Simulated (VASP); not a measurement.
Set up this calculation in VASP 6.6.1, as the native input.

* Task: single point
* Functional: PBE
* Potentials or basis: VASP PAW PBE potentials, release 64 (Sr_sv, Ti_sv, O)
* Cutoff: 520 eV
* k mesh: 2 × 2 × 2
* Occupations: gaussian, width 0.05 eV
* Spin: no spin polarisation
* Dipole correction: no
* Further INCAR settings: LREAL = Auto; ALGO = Normal; EDIFF = 1e-06; NBANDS = 186

The structure of SrTiO3 lies in POSCAR:

```
SrTiO3
1.0
    7.8105600000      0.0000000000      0.0000000000
    0.0000000000      7.8105600000      0.0000000000
    0.0000000000      0.0000000000      7.8105600000
Sr Ti O
8 8 24
Direct
    0.2500000000      0.2500000000      0.2500000000
    0.2500000000      0.2500000000      0.7500000000
    0.2500000000      0.7500000000      0.2500000000
    0.2500000000      0.7500000000      0.7500000000
    0.7500000000      0.2500000000      0.2500000000
    0.7500000000      0.2500000000      0.7500000000
    0.7500000000      0.7500000000      0.2500000000
    0.7500000000      0.7500000000      0.7500000000
    0.0000000000      0.0000000000      0.0000000000
    0.0000000000      0.0000000000      0.5000000000
    0.0000000000      0.5000000000      0.0000000000
    0.0000000000      0.5000000000      0.5000000000
    0.5000000000      0.0000000000      0.0000000000
    0.5000000000      0.0000000000      0.5000000000
    0.5000000000      0.5000000000      0.0000000000
    0.5000000000      0.5000000000      0.5000000000
    0.2500000000      0.0000000000      0.0000000000
    0.2500000000      0.0000000000      0.5000000000
    0.2500000000      0.5000000000      0.0000000000
    0.2500000000      0.5000000000      0.5000000000
    0.7500000000      0.0000000000      0.0000000000
    0.7500000000      0.0000000000      0.5000000000
    0.7500000000      0.5000000000      0.0000000000
    0.7500000000      0.5000000000      0.5000000000
    0.0000000000      0.2500000000      0.0000000000
    0.0000000000      0.2500000000      0.5000000000
    0.0000000000      0.7500000000      0.0000000000
    0.0000000000      0.7500000000      0.5000000000
    0.5000000000      0.2500000000      0.0000000000
    0.5000000000      0.2500000000      0.5000000000
    0.5000000000      0.7500000000      0.0000000000
    0.5000000000      0.7500000000      0.5000000000
    0.0000000000      0.0000000000      0.2500000000
    0.0000000000      0.0000000000      0.7500000000
    0.0000000000      0.5000000000      0.2500000000
    0.0000000000      0.5000000000      0.7500000000
    0.5000000000      0.0000000000      0.2500000000
    0.5000000000      0.0000000000      0.7500000000
    0.5000000000      0.5000000000      0.2500000000
    0.5000000000      0.5000000000      0.7500000000
```

One way to write it, as run:

INCAR

```
SYSTEM = SrTiO3
PREC = Accurate
ENCUT = 520
EDIFF = 1E-6
ISMEAR = 0
SIGMA = 0.05
LREAL = Auto
LASPH = .TRUE.
NELM = 60
ALGO = Normal
ISIF = 2
LWAVE = .FALSE.
LCHARG = .FALSE.
GGA = PE
NBANDS = 186
LUSENCCL = .FALSE.
```

KPOINTS

```
Automatic mesh
0
G
  2 2 2
  0 0 0
```

Potentials or basis: VASP PAW PBE potentials, release 64 (Sr_sv, Ti_sv, O).

Command:

```console
$ cat potpaw_PBE.64/Sr_sv/POTCAR potpaw_PBE.64/Ti_sv/POTCAR potpaw_PBE.64/O/POTCAR > POTCAR
$ mpirun -np 1 vasp_std > vasp.out
```

It gave:

```json
{"Pressure": "4.9 GPa", "Band gap on the k mesh": "1.84 eV"}
```

Caveat: the cell stands under pressure.

It took 2.3 min on 1 × NVIDIA H100 80GB with 1 thread of AMD EPYC 7R13 Processor (Zen 3), with other jobs on the host, peak memory 1.6 GiB.
